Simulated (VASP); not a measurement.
# Ga3AsP2 (P3m1) in VASP: settings compared

The runs below take Ga3AsP2 through single point, with r2SCAN, PBE.

Everything below comes from runs of VASP 6.6.1. Logs are shortened: lines on timing, memory, paths and dates and some standing lists are left out, and cuts for length are marked.

### Step 1. The cell of the first run

It takes space group P3m1 (No. 156, trigonal). The conventional cell has a = 3.906 Å, b = 3.906 Å, c = 9.562 Å, α = 90.00°, β = 90.00°, γ = 120.00°. Within 3.1 Å of P (site symmetry 3m) lie 4 Ga at 2.36 to 2.38 Å. P (site symmetry 3m) has 4 Ga at 2.36 to 2.38 Å within 3.1 Å. As (site symmetry 3m) has 4 Ga at 2.41 to 2.45 Å within 3.2 Å. Ga (site symmetry 3m) has 4 P at 2.36 to 2.38 Å within 3.1 Å. Within 3.1 Å of Ga (site symmetry 3m) lie 3 P at 2.38 Å and 1 As at 2.45 Å. Within 3.1 Å of Ga (site symmetry 3m) lie 1 P at 2.36 Å and 3 As at 2.41 Å.

### Step 2. Single point, r2SCAN

Input file POSCAR:

```
Ga3AsP2
1.0
    3.9059637249      0.0000000000      0.0000000000
   -1.9529818624      3.3826638120      0.0000000000
    0.0000000000      0.0000000000      9.5621795807
P As Ga
2 1 3
Direct
    0.0000000000      0.0000000000      0.0030602822
    0.3333333333      0.6666666667      0.3305233904
    0.6666666667      0.3333333333      0.6663422598
    0.3333333333      0.6666666667      0.0832499795
    0.6666666667      0.3333333333      0.4103402508
    0.0000000000      0.0000000000      0.7564838373
```

Input file INCAR.step1:

```
SYSTEM = Ga3AsP2
PREC     = Accurate       ! precision mode
ENCUT    = 520            ! plane-wave cutoff, eV
ISMEAR   = 0              ! smearing method
SIGMA    = 0.01           ! smearing width, eV
LREAL    = .False.        ! projectors in reciprocal space
LASPH    = .True.         ! aspherical terms in the spheres
NELM     = 60             ! most SCF steps
NBANDS   = 36             ! bands
GGA      = PE             ! functional
ALGO     = Normal         ! electronic algorithm
EDIFF    = 1E-4           ! SCF threshold, eV
LWAVE    = .True.         ! write WAVECAR
LCHARG   = .False.        ! write CHGCAR
```

Input file INCAR.step2:

```
SYSTEM = Ga3AsP2
PREC     = Accurate       ! precision mode
ENCUT    = 520            ! plane-wave cutoff, eV
EDIFF    = 1E-6           ! SCF threshold, eV
ISMEAR   = 0              ! smearing method
SIGMA    = 0.01           ! smearing width, eV
LREAL    = .False.        ! projectors in reciprocal space
LASPH    = .True.         ! aspherical terms in the spheres
NELM     = 60             ! most SCF steps
ALGO     = Normal         ! electronic algorithm
ISIF     = 2              ! what is computed and relaxed
LWAVE    = .False.        ! write WAVECAR
LCHARG   = .True.         ! write CHGCAR
METAGGA  = R2SCAN         ! meta-GGA
LMIXTAU  = .True.       
LELF     = .True.         ! ELF
LVHAR    = .True.       
NBANDS   = 36             ! bands
ISTART   = 1
```

Input file KPOINTS:

```
regular mesh
0
Gamma
  6 6 2
  0 0 0
```

Potentials or basis: VASP PAW PBE potentials, release 64 (P, As, Ga_d).

Started as:

```console
cat potpaw_PBE.64/P/POTCAR potpaw_PBE.64/As/POTCAR potpaw_PBE.64/Ga_d/POTCAR > POTCAR
cp INCAR.step1 INCAR
mpirun -np 1 vasp_std > vasp.out
cp INCAR.step2 INCAR
mpirun -np 1 vasp_std > vasp.out
```

OUTCAR:

```text
SYSTEM = Ga3AsP2
   PREC = Accurate
   ENCUT = 520
   EDIFF = 1E-6
   ISMEAR = 0
   LREAL = .False.
   LASPH = .True.
   NELM = 60
   ISIF = 2
   METAGGA = R2SCAN
   ISTART = 1

 ion  position               nearest neighbor table
   1  0.000  0.000  0.003-   6 2.36   4 2.38   4 2.38   4 2.38
   2  0.333  0.667  0.331-   4 2.36   5 2.38   5 2.38   5 2.38
   3  0.667  0.333  0.666-   6 2.41   6 2.41   6 2.41   5 2.45
   4  0.333  0.667  0.083-   2 2.36   1 2.38   1 2.38   1 2.38
   5  0.667  0.333  0.410-   2 2.38   2 2.38   2 2.38   3 2.45
   6  0.000  0.000  0.756-   1 2.36   3 2.41   3 2.41   3 2.41

  LATTYP: Found a hexagonal cell.
 ALAT       =     3.9059637249
 C/A-ratio  =     2.4480973850

  Lattice vectors:

 A1 = (   3.9059637249,   0.0000000000,   0.0000000000)
 A2 = (  -1.9529818624,   3.3826638120,   0.0000000000)
 A3 = (   0.0000000000,   0.0000000000,   9.5621795807)

Analysis of symmetry for initial positions (statically):
=====================================================================
 Subroutine PRICEL returns:
 Original cell was already a primitive cell.

 Routine SETGRP: Setting up the symmetry group for a
 hexagonal supercell.

 Subroutine GETGRP returns: Found  6 space group operations
 (whereof  6 operations were pure point group operations)
 out of a pool of 24 trial point group operations.

The static configuration has the point symmetry C_3v.

Analysis of symmetry for dynamics (positions and initial velocities):
=====================================================================
 Subroutine PRICEL returns:
 Original cell was already a primitive cell.

 Routine SETGRP: Setting up the symmetry group for a
 hexagonal supercell.

 Subroutine GETGRP returns: Found  6 space group operations
 (whereof  6 operations were pure point group operations)
 out of a pool of 24 trial point group operations.

The dynamic configuration has the point symmetry C_3v.

 Subroutine INISYM returns: Found  6 space group operations
 (whereof  6 operations are pure point group operations),
 and found     1 'primitive' translations

----------------------------------------------------------------------------------------

                                     Primitive cell

  volume of cell :     126.3409

  direct lattice vectors                    reciprocal lattice vectors
     3.905963725  0.000000000  0.000000000     0.256018763  0.147812502  0.000000000
    -1.952981862  3.382663812  0.000000000     0.000000000  0.295625003  0.000000000
[... 85 lines left out ...]
   NSW    =      0    number of steps for IOM
   IBRION =     -1    ionic relax: 0-MD 1-quasi-New 2-CG
   NFREE  =      0    steps in history (QN), initial steepest desc. (CG)
   ISIF   =      2    stress and relaxation
   ISYM   =      2    0-nonsym 1-usesym 2-fastsym
   POTIM  = 0.5000    time-step for ionic-motion
   TEBEG  =    0.0;   TEEND  =   0.0 temperature during run
   PSTRESS=    0.0 pullay stress
   NELECT =      54.0000    total number of electrons
   NUPDOWN=      -1.0000    fix difference up-down
   EMIN   =  10.00;   EMAX   =-10.00  energy-range for DOS
   EFERMI =   0.00;   METHOD = LEGACY
   ISMEAR =     0;   SIGMA  =   0.01  broadening in eV -4-tet -1-fermi 0-gaus
   EFERMI_NEDOS =   21; number of points for ismear=-14 and -15
   IALGO  =     38    algorithm
   IMIX   =      4    mixing-type and parameters
     AMIX     =   0.40;   BMIX     =  1.00
     AMIX_MAG =   1.60;   BMIX_MAG =  1.00
  volume/ion in A,a.u.               =      21.06       142.10
  Fermi-wavevector in a.u.,A,eV,Ry     =   1.233175  2.330363 20.690665  1.520721
  Thomas-Fermi vector in A             =   2.367916
   LORBIT       =      0    0 simple, 1 ext, 2 COOP (PROOUT), +10 PAW based schemes
   METAGGA = R2SCAN    functional components
   LHFCALC =     F    Hartree Fock is set to
   AEXX    =    0.0000 exact exchange contribution
   IVDW    =     0    specifies the selected vdW correction
   LEPSILON=     F    determine dielectric tensor
   LRPA    =     F    only Hartree local field effects (RPA)
 non-spin polarized calculation
 Gauss-broadening in eV      SIGMA  =   0.01
  energy-cutoff  :      520.00
  volume of cell :      126.34
 maximum number of plane-waves:      3456
 NGX is ok and might be reduce to    30
   NGX = 15   NGY = 15   NGZ = 35

 number of electron      54.0000027 magnetization

 Free energy of the ion-electron system (eV)
  ---------------------------------------------------
  ext. energy  EPLUGINS =         0.00000000
  ---------------------------------------------------
  free energy    TOTEN  =       -69.90796954 eV

  energy without entropy =      -69.90796954  energy(sigma->0) =      -69.90796954

 E-fermi :   4.3601     XC(G=0): -10.4374

 val. band max:        4.2820007455   @ k =   0.0000   0.0000   0.0000
 cond. band min:       5.9048685545   @ k =   0.0000   0.0000   0.5000
 fundamental gap:      1.6228678091
 Fermi energy:         4.3600788666

 k-point     1 :       0.0000    0.0000    0.0000
  band No.  band energies     occupation
      1     -11.0340      2.00000
      2     -10.9908      2.00000
      3     -10.9595      2.00000
      4     -10.9594      2.00000
      5     -10.9326      2.00000
      6     -10.9326      2.00000
[... 535 lines left out ...]
     35      10.6762      0.00000
     36      11.4772      0.00000

------------------------ aborting loop because EDIFF is reached ----------------------------------------

  FORCE on cell =-STRESS in cart. coord.  units (eV):
  Direction    XX          YY          ZZ          XY          YZ          ZX
  --------------------------------------------------------------------------------------
  -------------------------------------------------------------------------------------
  Total        0.0091943      0.0091943     -0.0444006      0.0000000      0.0000000      0.0000000
  in kB        0.1165969      0.1165969     -0.5630612      0.0000000      0.0000000      0.0000000
  external PRESSURE =      -0.1099558 kB  Pullay stress =       0.0000000 kB

 VOLUME and BASIS-vectors are now :
 -----------------------------------------------------------------------------
  energy-cutoff  :      520.00
  volume of cell :      126.34
      direct lattice vectors                 reciprocal lattice vectors
     3.905963725  0.000000000  0.000000000     0.256018763  0.147812502  0.000000000
    -1.952981862  3.382663812  0.000000000     0.000000000  0.295625003  0.000000000
     0.000000000  0.000000000  9.562179581     0.000000000  0.000000000  0.104578668

 POSITION                                       TOTAL-FORCE (eV/Angst)
 -----------------------------------------------------------------------------------
      0.00000      0.00000      0.02926        -0.000000      0.000000      0.000467
     -0.00000      2.25511      3.16052        -0.000000      0.000000     -0.004703
      1.95298      1.12755      6.37168        -0.000000      0.000000     -0.004164
     -0.00000      2.25511      0.79605         0.000000     -0.000000      0.003973
      1.95298      1.12755      3.92375         0.000000     -0.000000     -0.014203
      0.00000      0.00000      7.23363        -0.000000      0.000000      0.018630
 -----------------------------------------------------------------------------------
    total drift:                               -0.000034      0.000021     -0.007218

  FREE ENERGIE OF THE ION-ELECTRON SYSTEM (eV)
  ---------------------------------------------------
  free  energy   TOTEN  =       -69.9079695357 eV

  energy  without entropy=      -69.9079695357  energy(sigma->0) =      -69.90796954
```

It took 2.1 min on 1 thread of AMD EPYC 9R45 (Zen 5), shared host; peak memory 0.25 GiB.

What came out:

```
Free energy            : -69.9080 eV
Pressure               : 0.0 GPa
Largest force          : 0.019 eV/Å
Band gap on the k mesh : 1.62 eV (least direct gap 1.70 eV)
```

Forces in eV/Å, atoms in the order of the input:
```
P    0.000  0.000  0.000
P    0.000  0.000 -0.005
As   0.000  0.000 -0.004
Ga   0.000  0.000  0.004
Ga   0.000  0.000 -0.014
Ga   0.000  0.000  0.019
```

Levels at points of the mesh, in eV from the valence-band top:
```
           k point  band 25  band 26  band 27  band 28  band 29  band 30
(0.00, 0.00, 0.00)    -0.13     0.00     0.00     1.70     1.75     2.10
(0.50, 0.00, 0.00)    -2.67    -1.96    -1.61     1.73     1.91     2.70
(0.00, 0.00, 0.50)    -0.71    -0.20    -0.20     1.62     2.27     2.62
(0.50, 0.00, 0.50)    -2.46    -1.29    -1.24     1.67     1.99     2.33
```

Caveat: the PAW data sets were made with another functional, which shifts forces and pressure a little. A k mesh can miss the band edges.

### Step 3. Single point, PBE

Input file INCAR:

```
  ALGO = Normal
  EDIFF = 1E-7
  ENCUT = 520
  GGA = PE
  ISIF = 2
  ISMEAR = 0
  ISYM = 0
  LASPH = T
  LCHARG = F
  LREAL = F
  LWAVE = F
  NBANDS = 36
  NELM = 60
  PREC = Accurate
  SIGMA = 0.01
```

Input file KPOINTS:

```
Automatic mesh
0
Gamma
  6 6 2
  0.5 0.5 0.5
```

POSCAR is that of step 2.

Potentials or basis: VASP PAW PBE potentials, release 64 (P, As, Ga_d).

Started as:

```console
cat potpaw_PBE.64/P/POTCAR potpaw_PBE.64/As/POTCAR potpaw_PBE.64/Ga_d/POTCAR > POTCAR
mpirun -np 1 vasp_std > vasp.out
```

OUTCAR:

```text
EDIFF = 1E-7
   ENCUT = 520
   GGA = PE
   ISIF = 2
   ISMEAR = 0
   ISYM = 0
   LASPH = T
   LREAL = F
   NELM = 60
   PREC = Accurate

 ion  position               nearest neighbor table
   1  0.000  0.000  0.003-   6 2.36   4 2.38   4 2.38   4 2.38
   2  0.333  0.667  0.331-   4 2.36   5 2.38   5 2.38   5 2.38
   3  0.667  0.333  0.666-   6 2.41   6 2.41   6 2.41   5 2.45
   4  0.333  0.667  0.083-   2 2.36   1 2.38   1 2.38   1 2.38
   5  0.667  0.333  0.410-   2 2.38   2 2.38   2 2.38   3 2.45
   6  0.000  0.000  0.756-   1 2.36   3 2.41   3 2.41   3 2.41

IMPORTANT INFORMATION: All symmetrisations will be switched off!
NOSYMM: (Re-)initialisation of all symmetry stuff for point group C_1.

----------------------------------------------------------------------------------------

                                     Primitive cell

  volume of cell :     126.3409

  direct lattice vectors                    reciprocal lattice vectors
     3.905963725  0.000000000  0.000000000     0.256018763  0.147812502  0.000000000
    -1.952981862  3.382663812  0.000000000     0.000000000  0.295625003  0.000000000
     0.000000000  0.000000000  9.562179581     0.000000000  0.000000000  0.104578668

  length of vectors
     3.905963725  3.905963725  9.562179581     0.295625003  0.295625003  0.104578668

  position of ions in fractional coordinates (direct lattice)
     0.000000000  0.000000000  0.003060282
     0.333333333  0.666666667  0.330523390
     0.666666667  0.333333333  0.666342260
     0.333333333  0.666666667  0.083249980
     0.666666667  0.333333333  0.410340251
     0.000000000  0.000000000  0.756483837

  ion indices of the primitive-cell ions
   primitive index   ion index
                 1           1
                 2           2
                 3           3
                 4           4
                 5           5
                 6           6

[... 93 lines left out ...]
  Fermi-wavevector in a.u.,A,eV,Ry     =   1.233175  2.330363 20.690665  1.520721
  Thomas-Fermi vector in A             =   2.367916
   LORBIT       =      0    0 simple, 1 ext, 2 COOP (PROOUT), +10 PAW based schemes
   GGA     = PE    functional components
   LHFCALC =     F    Hartree Fock is set to
   AEXX    =    0.0000 exact exchange contribution
   IVDW    =     0    specifies the selected vdW correction
   LEPSILON=     F    determine dielectric tensor
   LRPA    =     F    only Hartree local field effects (RPA)
 non-spin polarized calculation
 Gauss-broadening in eV      SIGMA  =   0.01
  energy-cutoff  :      520.00
  volume of cell :      126.34
 maximum number of plane-waves:      3415
 NGX is ok and might be reduce to    30
   NGX = 15   NGY = 15   NGZ = 35

 number of electron      54.0000027 magnetization

 Free energy of the ion-electron system (eV)
  ---------------------------------------------------
  ext. energy  EPLUGINS =         0.00000000
  ---------------------------------------------------
  free energy    TOTEN  =       -26.44700335 eV

  energy without entropy =      -26.44700335  energy(sigma->0) =      -26.44700335

 E-fermi :   4.4602     XC(G=0):  -9.7409

 val. band max:        4.3909826607   @ k =   0.0833  -0.0833   0.2500
 cond. band min:       5.9203417318   @ k =   0.4167  -0.4167   0.2500
 fundamental gap:      1.5293590711
 Fermi energy:         4.4601751843

 k-point     1 :       0.0833    0.0833    0.2500
  band No.  band energies     occupation
      1     -10.3794      2.00000
      2     -10.3357      2.00000
      3     -10.3153      2.00000
      4     -10.3023      2.00000
      5     -10.2809      2.00000
      6     -10.2740      2.00000
[... 925 lines left out ...]
     35      10.4601      0.00000
     36      12.1595      0.00000

 [... further k-points ...]

------------------------ aborting loop because EDIFF is reached ----------------------------------------

  FORCE on cell =-STRESS in cart. coord.  units (eV):
  Direction    XX          YY          ZZ          XY          YZ          ZX
  --------------------------------------------------------------------------------------
  -------------------------------------------------------------------------------------
  Total        2.0196667      2.0196235      2.2400361     -0.0000397      0.0000040     -0.0000098
  in kB       25.6121682     25.6116212     28.4067570     -0.0005029      0.0000509     -0.0001239
  external PRESSURE =      26.5435155 kB  Pullay stress =       0.0000000 kB

 VOLUME and BASIS-vectors are now :
 -----------------------------------------------------------------------------
  energy-cutoff  :      520.00
  volume of cell :      126.34
      direct lattice vectors                 reciprocal lattice vectors
     3.905963725  0.000000000  0.000000000     0.256018763  0.147812502  0.000000000
    -1.952981862  3.382663812  0.000000000     0.000000000  0.295625003  0.000000000
     0.000000000  0.000000000  9.562179581     0.000000000  0.000000000  0.104578668

 POSITION                                       TOTAL-FORCE (eV/Angst)
 -----------------------------------------------------------------------------------
      0.00000      0.00000      0.02926         0.000005     -0.000003      0.020156
     -0.00000      2.25511      3.16052         0.000005     -0.000003      0.006989
      1.95298      1.12755      6.37168         0.000005     -0.000002     -0.028936
     -0.00000      2.25511      0.79605        -0.000006      0.000001     -0.013316
      1.95298      1.12755      3.92375        -0.000005      0.000004     -0.058322
      0.00000      0.00000      7.23363        -0.000003      0.000003      0.073429
 -----------------------------------------------------------------------------------
    total drift:                               -0.000008      0.000001     -0.000619

  FREE ENERGIE OF THE ION-ELECTRON SYSTEM (eV)
  ---------------------------------------------------
  free  energy   TOTEN  =       -26.4470033536 eV

  energy  without entropy=      -26.4470033536  energy(sigma->0) =      -26.44700335
```

stdout:

```text
POSCAR found type information on POSCAR P AsGa
 POSCAR found :  3 types and       6 ions
 scaLAPACK will be used
 LDA part: xc-table for (Slater+PW92), standard interpolation
 POSCAR, INCAR and KPOINTS ok, starting setup
 FFT: planning ... GRIDC
 FFT: planning ... GRID_SOFT
 FFT: planning ... GRID
 WAVECAR not read
 entering main loop
```

Run time: 4.5 min. Hardware: 1 thread of AMD EPYC 9R45 (Zen 5), shared host; peak memory 0.51 GiB.

Results:

- Free energy: -26.4470 eV
- Pressure: 2.7 GPa
- Largest force: 0.073 eV/Å
- Band gap on the k mesh: 1.53 eV (least direct gap 1.93 eV)

Forces in eV/Å, atoms in the order of the input:
```
P    0.000  0.000  0.020
P    0.000  0.000  0.007
As   0.000  0.000 -0.029
Ga   0.000  0.000 -0.013
Ga   0.000  0.000 -0.058
Ga   0.000  0.000  0.073
```

Stress tensor (GPa, compression positive):
```
2.56 0.00 0.00
0.00 2.56 0.00
0.00 0.00 2.84
```

Levels at points of the mesh, in eV from the valence-band top:
```
           k point  band 24  band 25  band 26  band 27  band 28  band 29  band 30  band 31
(0.08, 0.08, 0.25)    -1.48    -0.95    -0.65    -0.42     2.54     2.60     3.08     3.58
```

Caveat: a shifted mesh leaves out Γ, where band edges can lie.
